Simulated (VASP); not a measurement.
# InSb (F-43m) in VASP: further runs, part 2 of 2

VASP 6.6.1.

## Step 3: Single point, PBE

The input, INCAR:

```
SYSTEM = InSb
  ALGO = Normal
  EDIFF = 1E-6
  ENCUT = 500
  GGA = PE
  GGA_COMPAT = .FALSE.
  ISIF = 2
  ISMEAR = 0
  LASPH = .TRUE.
  LCHARG = .TRUE.
  LELF = .TRUE.
  LREAL = .FALSE.
  LVHAR = .TRUE.
  LWAVE = .FALSE.
  NBANDS = 16
  NELM = 120
  PREC = Accurate
  SIGMA = 0.1
```

The input, KPOINTS:

```
k-points
0
G
  4 4 4
  0 0 0
```

The input, POSCAR:

```
InSb
1.0
    0.0000000000      3.2391000000      3.2391000000
    3.2391000000      0.0000000000      3.2391000000
    3.2391000000      3.2391000000      0.0000000000
In Sb
1 1
Direct
    0.0000000000      0.0000000000      0.0000000000
    0.2500000000      0.2500000000      0.2500000000
```

Potentials or basis: VASP PAW PBE potentials, release 64 (In_d, Sb).

Run with:

```
$ cat potpaw_PBE.64/In_d/POTCAR potpaw_PBE.64/Sb/POTCAR > POTCAR
$ mpirun -np 1 vasp_std > vasp.out
```

OUTCAR:

```text
SYSTEM = InSb
   EDIFF = 1E-6
   ENCUT = 500
   GGA = PE
   ISIF = 2
   ISMEAR = 0
   LASPH = .TRUE.
   LREAL = .FALSE.
   NELM = 120
   PREC = Accurate

 ion  position               nearest neighbor table
   1  0.000  0.000  0.000-   2 2.81   2 2.81   2 2.81   2 2.81
   2  0.250  0.250  0.250-   1 2.81   1 2.81   1 2.81   1 2.81

  LATTYP: Found a face centered cubic cell.
 ALAT       =     6.4782000000

  Lattice vectors:

 A1 = (   0.0000000000,   3.2391000000,   3.2391000000)
 A2 = (   3.2391000000,   0.0000000000,   3.2391000000)
 A3 = (   3.2391000000,   3.2391000000,   0.0000000000)

Analysis of symmetry for initial positions (statically):
=====================================================================
 Subroutine PRICEL returns:
 Original cell was already a primitive cell.

 Routine SETGRP: Setting up the symmetry group for a
 face centered cubic supercell.

 Subroutine GETGRP returns: Found 24 space group operations
 (whereof 24 operations were pure point group operations)
 out of a pool of 48 trial point group operations.

The static configuration has the point symmetry T_d .

Analysis of symmetry for dynamics (positions and initial velocities):
=====================================================================
 Subroutine PRICEL returns:
 Original cell was already a primitive cell.

 Routine SETGRP: Setting up the symmetry group for a
 face centered cubic supercell.

 Subroutine GETGRP returns: Found 24 space group operations
 (whereof 24 operations were pure point group operations)
 out of a pool of 48 trial point group operations.

The dynamic configuration has the point symmetry T_d .

 Subroutine INISYM returns: Found 24 space group operations
 (whereof 24 operations are pure point group operations),
 and found     1 'primitive' translations

----------------------------------------------------------------------------------------

[... 94 lines left out ...]
     AMIX     =   0.40;   BMIX     =  1.00
     AMIX_MAG =   1.60;   BMIX_MAG =  1.00
  volume/ion in A,a.u.               =      33.98       229.33
  Fermi-wavevector in a.u.,A,eV,Ry     =   1.051311  1.986690 15.037912  1.105255
  Thomas-Fermi vector in A             =   2.186349
   LORBIT       =      0    0 simple, 1 ext, 2 COOP (PROOUT), +10 PAW based schemes
   GGA     = PE    functional components
   LHFCALC =     F    Hartree Fock is set to
   AEXX    =    0.0000 exact exchange contribution
   IVDW    =     0    specifies the selected vdW correction
   LEPSILON=     F    determine dielectric tensor
   LRPA    =     F    only Hartree local field effects (RPA)
 non-spin polarized calculation
 Gauss-broadening in eV      SIGMA  =   0.10
  energy-cutoff  :      500.00
  volume of cell :       67.97
 maximum number of plane-waves:      1759
 NGX is ok and might be reduce to    36

 number of electron      17.9999993 magnetization

 Free energy of the ion-electron system (eV)
  ---------------------------------------------------
  ext. energy  EPLUGINS =         0.00000000
  ---------------------------------------------------
  free energy    TOTEN  =        -6.75704868 eV

  energy without entropy =       -6.75463325  energy(sigma->0) =       -6.75584096

 E-fermi :   5.1770     XC(G=0):  -8.6627

 val. band max:        5.1464438018   @ k =   0.0000   0.0000   0.0000
 cond. band min:       5.6741139435   @ k =   0.5000   0.0000   0.0000
 fundamental gap:      0.5276701417
 Fermi energy:         5.1769501680

 k-point     1 :       0.0000    0.0000    0.0000
  band No.  band energies     occupation
      1      -9.4866      2.00000
      2      -9.4866      2.00000
      3      -9.4866      2.00000
      4      -9.4027      2.00000
      5      -9.4027      2.00000
      6      -5.5733      2.00000
[... 129 lines left out ...]
      3      -9.4453      2.00000
      4      -9.4121      2.00000
      5      -9.4004      2.00000
      6      -3.5482      2.00000
[... 8 lines left out ...]
     15      14.9322      0.00000
     16      15.6320      0.00000

------------------------ aborting loop because EDIFF is reached ----------------------------------------

  FORCE on cell =-STRESS in cart. coord.  units (eV):
  Direction    XX          YY          ZZ          XY          YZ          ZX
  --------------------------------------------------------------------------------------
  -------------------------------------------------------------------------------------
  Total        1.5521452      1.5521452      1.5521452      0.0000000      0.0000000      0.0000000
  in kB       36.5881010     36.5881010     36.5881010      0.0000000      0.0000000      0.0000000
  external PRESSURE =      36.5881010 kB  Pullay stress =       0.0000000 kB

 VOLUME and BASIS-vectors are now :
 -----------------------------------------------------------------------------
  energy-cutoff  :      500.00
  volume of cell :       67.97
      direct lattice vectors                 reciprocal lattice vectors
     0.000000000  3.239100000  3.239100000    -0.154363867  0.154363867  0.154363867
     3.239100000  0.000000000  3.239100000     0.154363867 -0.154363867  0.154363867
     3.239100000  3.239100000  0.000000000     0.154363867  0.154363867 -0.154363867

 POSITION                                       TOTAL-FORCE (eV/Angst)
 -----------------------------------------------------------------------------------
      0.00000      0.00000      0.00000         0.000000     -0.000000      0.000000
      1.61955      1.61955      1.61955        -0.000000      0.000000     -0.000000
 -----------------------------------------------------------------------------------
    total drift:                                0.000000      0.000000      0.000000

  FREE ENERGIE OF THE ION-ELECTRON SYSTEM (eV)
  ---------------------------------------------------
  free  energy   TOTEN  =        -6.7570486753 eV

  energy  without entropy=       -6.7546332544  energy(sigma->0) =       -6.75584096
```

Wall time 14 s (1 thread of Intel Xeon 8481C, shared host); peak memory 0.2 GiB.

Results:

* Free energy: -6.7570 eV
* Pressure: 3.7 GPa
* Band gap on the k mesh: zero (filled and empty bands touch)

Caveat: the k points lie up to 0.42 Å⁻¹ apart; semilocal functionals underestimate gaps, and a narrow one can read as zero; spin-orbit coupling is left out, which moves the levels of the heavy elements.

## Step 4: Single point, PBE

The input, INCAR:

```
  PREC = Accurate
  ENCUT = 500
  EDIFF = 1E-6
  ISMEAR = 0
  SIGMA = 0.1
  LREAL = False
  LASPH = True
  NELM = 120
  ALGO = Normal
  ISIF = 2
  LWAVE = False
  LCHARG = False
  GGA = PE
  NBANDS = 16
  GGA_COMPAT = False
```

The input, KPOINTS:

```
regular mesh
0
Gamma
  12 12 12
```

POSCAR is that of step 3.

Run with:

```
$ cat potpaw_PBE.64/In_d/POTCAR potpaw_PBE.64/Sb/POTCAR > POTCAR
$ mpirun -np 1 vasp_std > vasp.out
```

It took 42 s on 1 thread of Intel Xeon 8481C, shared host; peak memory 0.25 GiB.

The run converged. Its results:

* Free energy: -6.9069 eV
* Pressure: 3.1 GPa
* Band gap on the k mesh: zero (filled and empty bands touch)

Levels at points of the mesh, in eV from the Fermi level:
| k point | band 6 | band 7 | band 8 | band 9 | band 10 | band 11 | band 12 | band 13 |
| --- | --- | --- | --- | --- | --- | --- | --- | --- |
| (0.00, 0.00, 0.00) | -10.78 | -0.24 | -0.05 | -0.05 | -0.05 | 2.91 | 2.91 | 2.91 |
| (0.50, 0.00, 0.00) | -9.41 | -5.67 | -1.06 | -1.06 | 0.48 | 3.76 | 3.76 | 6.04 |
| (0.50, 0.50, 0.00) | -8.80 | -5.97 | -2.32 | -2.32 | 1.28 | 1.29 | 8.10 | 8.10 |

Caveat: the cell stands under pressure; semilocal functionals underestimate gaps, and a narrow one can read as zero; spin-orbit coupling is left out, which moves the levels of the heavy elements.

## Step 5: Overview

```tsv
k mesh	gap on the mesh (eV)	pressure (GPa)
18 × 18 × 18	none	3.1
4 × 4 × 4	none	3.7
12 × 12 × 12	none	3.1
```

Alike in all rows: task single point; level PBE; potentials or basis VASP PAW PBE potentials, release 64 (In_d, Sb); no spin polarisation; cell as given; cutoff (eV) 500; smearing gaussian 0.1 eV.

Caveats: some runs use coarse meshes; semilocal functionals underestimate gaps, and a narrow one can read as zero; spin-orbit coupling is left out, which moves the levels of the heavy elements; the cell stands under pressure (at least some runs).

Total energies depend on the potentials used, so only differences within one code and one set of settings carry meaning.

The gap in the log of VASP goes by the Fermi energy; the results here count the filled bands.